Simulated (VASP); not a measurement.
GaN, 24 atoms in the cell. The typed cell holds 24 atoms: a = 5.391 Å, b = 5.391 Å, c = 8.087 Å, α = 90.00°, β = 90.00°, γ = 90.00°. 

- Program: VASP 6.6.1
- Task: single point
- Functional: PBEsol
- Potentials or basis: VASP PAW PBE potentials, release 64 (Ga_d, N)
- Cutoff: 520 eV
- k mesh: 2 × 2 × 2
- Occupations: fermi-dirac, width 0.02 eV
- Spin: no spin polarisation
- Dipole correction: no
- Further INCAR settings: LREAL = Auto; ALGO = Normal; EDIFF = 1e-06; NBANDS = 126

Potentials or basis: VASP PAW PBE potentials, release 64 (Ga_d, N).

Run with:

```sh
$ cat potpaw_PBE.64/Ga_d/POTCAR potpaw_PBE.64/N/POTCAR > POTCAR
$ mpirun -np 1 vasp_std > vasp.out
```

Hardware: 1 thread of Intel(R) Xeon(R) 6975P-C (Granite Rapids), with other jobs on the host.

Question: How long does it take, and how much memory?

Answer: Wall time 5.7 min on 1 thread of Intel(R) Xeon(R) 6975P-C (Granite Rapids), with other jobs on the host, peak memory 0.38 GiB. Counts: scf iterations 21, k points 8.
